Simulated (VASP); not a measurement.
# Rb in VASP: single point with PBEsol

Aim: the single point of Rb with PBEsol.

Everything below comes from runs of VASP 6.6.1. Logs are shortened: lines on timing, memory, paths and dates and some standing lists are left out, and cuts for length are marked.

### Step 1. The cell of the first run

The cell holds a slab with vacuum, 6 atoms: a = 4.837 Å, b = 4.837 Å, c = 39.746 Å, α = 90.00°, β = 90.00°, γ = 109.47°.

### Step 2. Single point, PBEsol

Input file INCAR:

```
SYSTEM = Rb
  ALGO = Normal
  EDIFF = 1E-7
  ENCUT = 520
  GGA = PS
  ISIF = 2
  ISMEAR = -1
  LASPH = .True.
  LCHARG = .False.
  LREAL = .False.
  LWAVE = .False.
  NBANDS = 36
  NELM = 100
  PREC = Accurate
  SIGMA = 0.05
```

Input file KPOINTS:

```
k-points
0
Gamma
  7 7 1
  0 0 0
```

Input file POSCAR:

```
Rb
1.0
    4.8367465437      0.0000000000      0.0000000000
   -1.6122488479      4.5601283732      0.0000000000
    0.0000000000      0.0000000000     39.7459000000
Rb
6
Direct
    0.2500000000      0.2500000000      0.2549981011
    0.7500000000      0.7500000000      0.3523828083
    0.2500000000      0.2500000000      0.4510933674
    0.7500000000      0.7500000000      0.5489060350
    0.2500000000      0.2500000000      0.6476172945
    0.7500000000      0.7500000000      0.7450023937
```

Potentials or basis: VASP PAW PBE potentials, release 64 (Rb_sv).

On the command line:

```bash
$ cat potpaw_PBE.64/Rb_sv/POTCAR > POTCAR
$ mpirun -np 1 vasp_std > vasp.out
```

OUTCAR:

```text
SYSTEM = Rb
   EDIFF = 1E-7
   ENCUT = 520
   GGA = PS
   ISIF = 2
   ISMEAR = -1
   LASPH = .True.
   LREAL = .False.
   NELM = 100
   PREC = Accurate

 ion  position               nearest neighbor table
   1  0.250  0.250  0.255-   2 4.77   2 4.77   2 5.53   2 5.53
   2  0.750  0.750  0.352-   1 4.77   1 4.77   3 4.82   3 4.82   1 5.53   1 5.53   3 5.57   3 5.57

   3  0.250  0.250  0.451-   4 4.79   4 4.79   2 4.82   2 4.82   4 5.54   4 5.54   2 5.57   2 5.57

   4  0.750  0.750  0.549-   3 4.79   3 4.79   5 4.82   5 4.82   3 5.54   3 5.54   5 5.57   5 5.57

   5  0.250  0.250  0.648-   6 4.77   6 4.77   4 4.82   4 4.82   6 5.53   6 5.53   4 5.57   4 5.57

   6  0.750  0.750  0.745-   5 4.77   5 4.77   5 5.53   5 5.53

  LATTYP: Found a base centered orthorhombic cell.
 ALAT       =     5.5849938380
 B/A-ratio  =     1.4142135624
 C/A-ratio  =     7.1165521669

  Lattice vectors:

 A1 = (   4.8367465437,   0.0000000000,   0.0000000000)
 A2 = (  -1.6122488479,   4.5601283732,   0.0000000000)
 A3 = (   0.0000000000,   0.0000000000,  39.7459000000)

Analysis of symmetry for initial positions (statically):
=====================================================================
 Subroutine PRICEL returns:
 Original cell was already a primitive cell.

 Routine SETGRP: Setting up the symmetry group for a
 base centered orthorhombic supercell.

 Subroutine GETGRP returns: Found  8 space group operations
 (whereof  4 operations were pure point group operations)
 out of a pool of  8 trial point group operations.

The static configuration has the point symmetry C_2h.
 The point group associated with its full space group is D_2h.

Analysis of symmetry for dynamics (positions and initial velocities):
=====================================================================
 Subroutine PRICEL returns:
 Original cell was already a primitive cell.

 Routine SETGRP: Setting up the symmetry group for a
 base centered orthorhombic supercell.

 Subroutine GETGRP returns: Found  8 space group operations
 (whereof  4 operations were pure point group operations)
 out of a pool of  8 trial point group operations.

The dynamic configuration has the point symmetry C_2h.
 The point group associated with its full space group is D_2h.

 Subroutine INISYM returns: Found  8 space group operations
 (whereof  4 operations are pure point group operations),
 and found     1 'primitive' translations
[... 93 lines left out ...]
   NELM   =    100;   NELMIN=  2; NELMDL= -5     # of ELM steps
   EDIFF  = 0.1E-06   stopping-criterion for ELM
   LREAL  =      F    real-space projection
   EDIFFG = 0.1E-05   stopping-criterion for IOM
   NSW    =      0    number of steps for IOM
   IBRION =     -1    ionic relax: 0-MD 1-quasi-New 2-CG
   NFREE  =      0    steps in history (QN), initial steepest desc. (CG)
   ISIF   =      2    stress and relaxation
   ISYM   =      2    0-nonsym 1-usesym 2-fastsym
   POTIM  = 0.5000    time-step for ionic-motion
   TEBEG  =    0.0;   TEEND  =   0.0 temperature during run
   PSTRESS=    0.0 pullay stress
   NELECT =      54.0000    total number of electrons
   NUPDOWN=      -1.0000    fix difference up-down
   EMIN   =  10.00;   EMAX   =-10.00  energy-range for DOS
   EFERMI =   0.00;   METHOD = LEGACY
   ISMEAR =    -1;   SIGMA  =   0.05  broadening in eV -4-tet -1-fermi 0-gaus
   EFERMI_NEDOS =   21; number of points for ismear=-14 and -15
   IALGO  =     38    algorithm
   IMIX   =      4    mixing-type and parameters
     AMIX     =   0.40;   BMIX     =  1.00
     AMIX_MAG =   1.60;   BMIX_MAG =  1.00
  volume/ion in A,a.u.               =     146.11       985.98
  Fermi-wavevector in a.u.,A,eV,Ry     =   0.646545  1.221792  5.687507  0.418020
  Thomas-Fermi vector in A             =   1.714562
   LORBIT       =      0    0 simple, 1 ext, 2 COOP (PROOUT), +10 PAW based schemes
   GGA     = PS    functional components
   LHFCALC =     F    Hartree Fock is set to
   AEXX    =    0.0000 exact exchange contribution
   IVDW    =     0    specifies the selected vdW correction
   LEPSILON=     F    determine dielectric tensor
   LRPA    =     F    only Hartree local field effects (RPA)
 non-spin polarized calculation
  energy-cutoff  :      520.00
  volume of cell :      876.64
 maximum number of plane-waves:     23710
   NGX = 17   NGY = 17   NGZ =147

 number of electron      54.0000000 magnetization

 Free energy of the ion-electron system (eV)
  ---------------------------------------------------
  ext. energy  EPLUGINS =         0.00000000
  ---------------------------------------------------
  free energy    TOTEN  =        -5.91988482 eV

  energy without entropy =       -5.87182378  energy(sigma->0) =       -5.89585430

 E-fermi :  -0.8450     XC(G=0):  -3.6645

 val. band max:       -0.8689632755   @ k =   0.4286   0.1429   0.0000
 cond. band min:      -0.8388237455   @ k =  -0.2857   0.1429   0.0000
 fundamental gap:      0.0301395300
 Fermi energy:        -0.8450154635

 k-point     1 :       0.0000    0.0000    0.0000
  band No.  band energies     occupation
      1     -29.8551      2.00000
      2     -29.8536      2.00000
      3     -29.6691      2.00000
      4     -29.6661      2.00000
      5     -29.6621      2.00000
      6     -29.6601      2.00000
[... 613 lines left out ...]
     35       0.5292      0.00000
     36       0.8857      0.00000

------------------------ aborting loop because EDIFF is reached ----------------------------------------

  FORCE on cell =-STRESS in cart. coord.  units (eV):
  Direction    XX          YY          ZZ          XY          YZ          ZX
  --------------------------------------------------------------------------------------
  -------------------------------------------------------------------------------------
  Total       -0.1148407     -0.1344733     -0.0088553     -0.0277646      0.0000000     -0.0000000
  in kB       -0.2098862     -0.2457671     -0.0161843     -0.0507433      0.0000000     -0.0000000
  external PRESSURE =      -0.1572792 kB  Pullay stress =       0.0000000 kB

 VOLUME and BASIS-vectors are now :
 -----------------------------------------------------------------------------
  energy-cutoff  :      520.00
  volume of cell :      876.64
      direct lattice vectors                 reciprocal lattice vectors
     4.836746544  0.000000000  0.000000000     0.206750548  0.073097357  0.000000000
    -1.612248848  4.560128373  0.000000000     0.000000000  0.219292072  0.000000000
     0.000000000  0.000000000 39.745900000     0.000000000  0.000000000  0.025159828

 POSITION                                       TOTAL-FORCE (eV/Angst)
 -----------------------------------------------------------------------------------
      0.80612      1.14003     10.13513         0.000000      0.000000     -0.000234
      2.41837      3.42010     14.00577         0.000000      0.000000      0.000770
      0.80612      1.14003     17.92911         0.000000      0.000000     -0.000844
      2.41837      3.42010     21.81676         0.000000      0.000000      0.000844
      0.80612      1.14003     25.74013         0.000000      0.000000     -0.000770
      2.41837      3.42010     29.61079        -0.000000      0.000000      0.000234
 -----------------------------------------------------------------------------------
    total drift:                                0.000000      0.000000      0.022535

  FREE ENERGIE OF THE ION-ELECTRON SYSTEM (eV)
  ---------------------------------------------------
  free  energy   TOTEN  =        -5.9198848236 eV

  energy  without entropy=       -5.8718237815  energy(sigma->0) =       -5.89585430
```

OSZICAR:

```text
N       E                     dE             d eps       ncg     rms          rms(c)
DAV:   1     0.455643267270E+03    0.45564E+03   -0.19054E+04  1304   0.107E+03
DAV:   2     0.672278240390E+02   -0.38842E+03   -0.38147E+03  1596   0.234E+02
DAV:   3    -0.337719851257E+01   -0.70605E+02   -0.70231E+02  1628   0.882E+01
DAV:   4    -0.596457583160E+01   -0.25874E+01   -0.25840E+01  1516   0.223E+01
[... 17 lines left out ...]
DAV:  22    -0.591988278542E+01   -0.80085E-06   -0.30610E-08   896   0.430E-04    0.100E-04
DAV:  23    -0.591988412657E+01   -0.13411E-05   -0.62163E-08   844   0.401E-04    0.572E-05
DAV:  24    -0.591988445845E+01   -0.33188E-06    0.17723E-09   832   0.170E-04    0.406E-05
DAV:  25    -0.591988480250E+01   -0.34405E-06   -0.51936E-09   812   0.149E-04    0.180E-05
DAV:  26    -0.591988482355E+01   -0.21053E-07    0.71588E-09   792   0.624E-05
   1 F= -.59198848E+01 E0= -.58958543E+01  d E =-.480610E-01
```

Wall time 20 min (1 thread of Intel Xeon Platinum 8488C (Sapphire Rapids), shared host); peak memory 0.93 GiB.

Results:

```
Free energy            : -5.9199 eV
Band gap on the k mesh : zero (bands 27 and 28 overlap by 1.93 eV)
```

Caveat: there is no dipole correction, which matters where the two faces differ; the PAW data sets were made with another functional, which shifts forces and pressure a little.

The gap in the log of VASP goes by the Fermi energy; the results here count the filled bands.